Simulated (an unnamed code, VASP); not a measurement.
# Two plane-wave programs on PtSe2

Contents of INCAR:

```
  PREC = Accurate
  ENCUT = 520
  EDIFF = 1E-6
  ISMEAR = -1
  SIGMA = 0.02
  LREAL = False
  LASPH = True
  NELM = 100
  ALGO = Normal
  ISIF = 2
  LWAVE = False
  LCHARG = True
  LDIPOL = True
  IDIPOL = 3
  DIPOL = 0.5 0.5 0.299
  GGA = PE
  LELF = True
  LVHAR = True
  LVACPOTAV = True
  NBANDS = 18
```

KPOINTS

```
regular mesh
0
Gamma
  12 12 1
```

File POSCAR:

```
PtSe2
1.0
    3.7027862415      0.0000000000      0.0000000000
   -1.8513931207      3.2067069499      0.0000000000
    0.0000000000      0.0000000000     30.0620632936
Pt Se
1 2
Direct
    0.0000000000      0.0000000000      0.2993806484
    0.3333333333      0.6666666667      0.3432360097
    0.6666666667      0.3333333333      0.2555252870
```

Input for the unnamed code:

```yaml
crystal:
  lattice:
    - [3.7027862415, 0.0, 0.0]
    - [-1.8513931207, 3.2067069499, 0.0]
    - [0.0, 0.0, 30.0620632936]
  atoms:
    - { symbol: Pt, position: [0.0, 0.0, 0.2993806484] }
    - { symbol: Se, position: [0.3333333333, 0.6666666667, 0.3432360097] }
    - { symbol: Se, position: [0.6666666667, 0.3333333333, 0.255525287] }
  periodic: [true, true, false]
kpoints:
  mp_grid: { grid: [12, 12, 1] }
  band_path:
    path:
      - [0.0, 0.0, 0.0]
      - [0.5, 0.0, 0.0]
      - [0.3333333333, 0.3333333333, 0.0]
      - [0.2, 0.0, 0.0]
      - [-0.083333, 0.041667, 0.0]
      - [0.0, 0.229167, 0.0]
    npoints: 1
hamiltonian:
  xc: pbe
scf:
  occupations: { method: fermi_dirac, width: 0.02 }
  n_extra_bands: 4
output:
  forces: true
  stress: true
  eigenvalues: true
```

Alike in both runs: task single point; functional PBE; k mesh 12 × 12 × 1; occupations fermi-dirac, width 0.02 eV; no spin polarisation.

```csv
,VASP,unnamed code
version,VASP 6.6.1,unnamed code
potentials or method,"VASP PAW PBE potentials, release 64 (Pt, Se)","plane waves, PAW"
plane-wave cutoff (eV),520,420
valence electrons in the cell,22,50
```

|  | VASP | unnamed code | unnamed code less VASP |
| --- | --- | --- | --- |
| gap on the k mesh at the Fermi level (eV) | 1.38 | 1.39 | +0.011 |
| rms of the force components (eV/Å) | 0.082 | 0.083 | +0.0005 |

Atom by atom the forces differ by 0.001 eV/Å (rms over components). VASP's potentials hold 22 valence electrons a cell and the unnamed code's 50, so a difference there can come from the potentials and not from the codes.

Spin-orbit coupling is off throughout.

Time and hardware:

- unnamed code: 4.6 s of wall time on 4 threads of an Arm Neoverse V2, started by `dft run input.yaml --threads 4 --pin off --max-ram 5529MiB --backend cpu --events-out ev --progress --plain --runs-dir out`.

Each time is that of a single run on a host shared with other jobs, which can slow it. A run may also have computed things that aren't shown. The unnamed code was a development build. These times show the scale of the cost.
